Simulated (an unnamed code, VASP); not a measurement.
# Two plane-wave programs on TiCo3

```
CELL_PARAMETERS angstrom
3.58590 0.00000 0.00000
0.00000 3.58590 0.00000
0.00000 0.00000 3.58590
ATOMIC_POSITIONS crystal
Ti 0.00000 0.00000 0.00000
Co 0.00000 0.50000 0.50000
Co 0.50000 0.00000 0.50000
Co 0.50000 0.50000 0.00000
```

Alike in both runs: functional r2SCAN; k mesh 10 × 10 × 10; occupations gaussian, width 0.1 eV; collinear spin.

The unnamed code relaxed the structure, and its values are those at the end. VASP's run is a single point on that final structure, the one shown.

|  | VASP | unnamed code |
| --- | --- | --- |
| version | VASP 6.6.1 | unnamed code |
| potentials or method | VASP PAW PBE potentials, release 64 (Ti_sv, Co) | scalar-relativistic, plane waves, PAW |
| plane-wave cutoff (eV) | 520 | 500 |
| valence electrons in the cell | 39 | 63 |

|  | VASP | unnamed code | unnamed code less VASP |
| --- | --- | --- | --- |
| gap on the k mesh at the Fermi level (eV) | none | none | - |
| pressure (GPa) | -8.0 | 0.0 | +8.05 |
| net moment per atom (μB) | 0.00 | 0.69 | +0.694 |
| size of the moment on the site where the two differ most (μB) | 0.00 | 1.32 | +1.315 |

The net moments are unlike, so the other rows may belong to different states. VASP's potentials were made for PBE, not for r2SCAN. Site moments also hang on the region over which each program counts them. A gap of «none» marks a metal or a gap that the smearing closes. VASP's potentials hold 39 valence electrons a cell and the unnamed code's 63, so a difference there can come from the potentials and not from the codes.

Cost of the runs:

|  | unnamed code | VASP |
| --- | --- | --- |
| wall time | 91 s | not given |
| run on | 2 threads | 1 core |
| processor | Arm Neoverse V2 | AMD EPYC 9R45 (Zen 5) |
| launch command | `dft run input.yaml --threads 2 --pin off --max-ram 5120MiB --backend cpu --events-out ev --progress --plain --runs-dir out` | `mpirun -np 1 vasp_std > vasp.out` |

Each run was timed once on a host shared with other jobs, which can slow it. The unnamed code's time covers its whole relaxation, of 4 steps. The unnamed code was a development build.
